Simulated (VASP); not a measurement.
The system is In2BiP.

```xyz
4
Lattice="4.4218 0.0000 0.0000 -2.2109 3.8294 0.0000 0.0000 0.0000 7.2562" Properties=species:S:1:pos:R:3 pbc="T T T"
In    0.0000    0.0000    3.6295
In    2.2109    1.2765    0.0014
Bi    0.0000    0.0000    6.3478
P     2.2109    1.2765    2.7197
```

| Item | Value |
| --- | --- |
| Program | VASP 6.6.1 |
| Task | relaxation of cell and atoms |
| Functional | PBE |
| Potentials or basis | VASP PAW PBE potentials, release 64 (In_d, Bi_d, P) |
| Cutoff | 600 eV |
| k mesh | 6 × 6 × 4 |
| Occupations | gaussian, width 0.1 eV |
| Spin | no spin polarisation |

At the start: pressure 4.6 GPa; volume 30.72 Å³/atom.

Problem. How do energy, volume and symmetry change on relaxing?

Solution. Over 10 steps the energy falls by 128.8 meV/atom and the volume is 32.92 Å³/atom (+7.2 %); space group P3m1 (No. 156, to 0.05 Å).

The path:
| step | energy change (eV) | largest force (eV/Å) | pressure (GPa) | volume (Å³) |
| --- | --- | --- | --- | --- |
| 1 | 0.0000 | 1.9697 | 4.62 | 122.87 |
| 2 | -0.3604 | 0.8732 | -1.67 | 139.29 |
| 3 | -0.3612 | 0.9215 | -1.42 | 138.32 |
| 4 | -0.4572 | 0.5356 | -0.71 | 134.90 |
| 5 | -0.4939 | 0.4400 | 0.35 | 131.14 |
| 6 | -0.4943 | 0.4011 | 0.23 | 131.51 |
| 7 | -0.5116 | 0.2154 | 0.02 | 131.62 |
| 8 | -0.5121 | 0.2157 | 0.00 | 131.64 |
| 9 | -0.5150 | 0.0680 | -0.08 | 131.67 |
| 10 | -0.5152 | 0.0389 | -0.10 | 131.69 |

Final structure:
```
CELL_PARAMETERS angstrom
4.50863 0.00000 0.00000
-2.25431 3.90459 0.00000
0.00000 0.00000 7.48037
ATOMIC_POSITIONS crystal
In 0.00000 0.00000 0.47116
In 0.66667 0.33333 0.03189
Bi 0.00000 0.00000 0.86859
P 0.66667 0.33333 0.37836
```

Caveat: the relaxation stopped at a loose force limit of 0.05 eV/Å, so its end isn't a converged minimum.

Cost: the PBE cell relaxation behind this (4 atoms in its input) took 4.4 min on one MPI rank of Intel Xeon 6975P-C (Granite Rapids). The command was `mpirun -np 1 vasp_std > vasp.out`. The host was shared, so the time is rough.
